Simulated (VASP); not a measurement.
A run of VASP 6.6.1:

INCAR

```
SYSTEM = MgO
  PREC = Accurate
  ENCUT = 520
  EDIFF = 1E-6
  ISMEAR = 0
  SIGMA = 0.1
  LREAL = .FALSE.
  LASPH = .TRUE.
  NELM = 120
  ALGO = Normal
  ISIF = 2
  LWAVE = .FALSE.
  LCHARG = .FALSE.
  LDIPOL = .TRUE.
  IDIPOL = 3
  DIPOL = 0.5 0.5 0.500
  GGA = PE
  NBANDS = 11
  GGA_COMPAT = .FALSE.
  NELMDL = -8
```

Contents of KPOINTS:

```
regular mesh
0
G
  6 6 1
  0 0 0
```

File POSCAR:

```
MgO
1.0
    3.5129064889      0.0000000000      0.0000000000
   -1.7564532445      3.0422662605      0.0000000000
    0.0000000000      0.0000000000     28.0000000000
Mg O
1 1
Direct
    0.3333333333      0.6666666667      0.5073928571
    0.6666666667      0.3333333333      0.4926071429
```

Potentials or basis: VASP PAW PBE potentials, release 64 (Mg, O).

Launch:

```console
$ cat potpaw_PBE.64/Mg/POTCAR potpaw_PBE.64/O/POTCAR > POTCAR
$ mpirun -np 1 vasp_std > vasp.out
```

Hardware: 1 thread of Intel Xeon 8259CL, with other jobs on the host.

Question: How long does it take, and how much memory?

Answer: It took 63 s on 1 thread of Intel Xeon 8259CL, with other jobs on the host, peak memory 0.41 GiB. Counts: scf iterations 25, k points 7.
